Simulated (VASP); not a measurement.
GaN, 2 atoms in the cell. The structure is tetragonal, space group I-4m2 (No. 119). Conventional cell: a = 3.180 Å, b = 3.180 Å, c = 4.520 Å, α = 90.00°, β = 90.00°, γ = 90.00°. Ga (site symmetry -4m2) has 4 N at 1.95 Å within 2.6 Å. Within 2.6 Å of N (site symmetry -4m2) lie 4 Ga at 1.95 Å.  This cell differs from its parent crystal: z stretched by +0.5 %, x and y held.

| Quantity | Value |
| --- | --- |
| Program | VASP 6.6.1 |
| Task | single point |
| Functional | r2SCAN |
| Potentials or basis | VASP PAW PBE potentials, release 64 (Ga_d, N) |
| Cutoff | 660 eV |
| k mesh | 10 × 10 × 10 |
| Occupations | gaussian, width 0.01 eV |
| Spin | no spin polarisation |
| Dipole correction | no |
| Further INCAR settings | ALGO = Normal; EDIFF = 1e-06; NBANDS = 16 |

Potentials or basis: VASP PAW PBE potentials, release 64 (Ga_d, N).

Command:

```bash
$ cat potpaw_PBE.64/Ga_d/POTCAR potpaw_PBE.64/N/POTCAR > POTCAR
$ cp INCAR.step1 INCAR
$ mpirun -np 1 vasp_std > vasp.out
$ cp INCAR.step2 INCAR
$ mpirun -np 1 vasp_std > vasp.out
```

Hardware: 1 thread of Intel Xeon 8481C, with other jobs on the host.

How long does it take, and how much memory?

It took 3.4 min on 1 thread of Intel Xeon 8481C, on a shared host, peak memory 0.2 GiB. Counts: k points 102.
